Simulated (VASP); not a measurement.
Write the native input for VASP 6.6.1 that does the following.

* Task: single point
* Functional: PBE
* Potentials or basis: VASP PAW PBE potentials, release 64 (Ga_d, As)
* Cutoff: 520 eV
* k mesh: 14 × 14 × 12
* Occupations: gaussian, width 0.1 eV
* Spin: no spin polarisation
* Dipole correction: no
* Further INCAR settings: ALGO = Normal; EDIFF = 1e-06; NBANDS = 26

The structure of GaAs lies in POSCAR:

```
GaAs
1.0
    1.8211107776     -6.2722159354      0.0000000000
    1.8211107776      6.2722159354      0.0000000000
    0.0000000000      0.0000000000      3.6745782537
Ga As
2 2
Direct
    0.6723024944      0.3276975056      0.7500000000
    0.3276975056      0.6723024944      0.2500000000
    0.8836717351      0.1163282649      0.7500000000
    0.1163282649      0.8836717351      0.2500000000
```

The input as run:

INCAR

```
PREC = Accurate
ENCUT = 520
EDIFF = 1E-6
ISMEAR = 0
SIGMA = 0.1
LREAL = F
LASPH = T
NELM = 80
ALGO = Normal
ISIF = 2
LWAVE = F
LCHARG = F
GGA = PE
NBANDS = 26
```

KPOINTS

```
regular mesh
0
Gamma
  14 14 12
```

Potentials or basis: VASP PAW PBE potentials, release 64 (Ga_d, As).

Run with:

```sh
$ cat potpaw_PBE.64/Ga_d/POTCAR potpaw_PBE.64/As/POTCAR > POTCAR
$ mpirun -np 1 vasp_std > vasp.out
```

Results of the run:

The pressure is 0.2 GPa and the largest force is 0.027 eV/Å. The band gap on the k mesh is zero (bands 18 and 19 overlap by 2.41 eV).

Run time: 13 min on 1 thread of Intel(R) Xeon(R) Platinum 8488C (Sapphire Rapids) (shared host), peak memory 0.83 GiB.
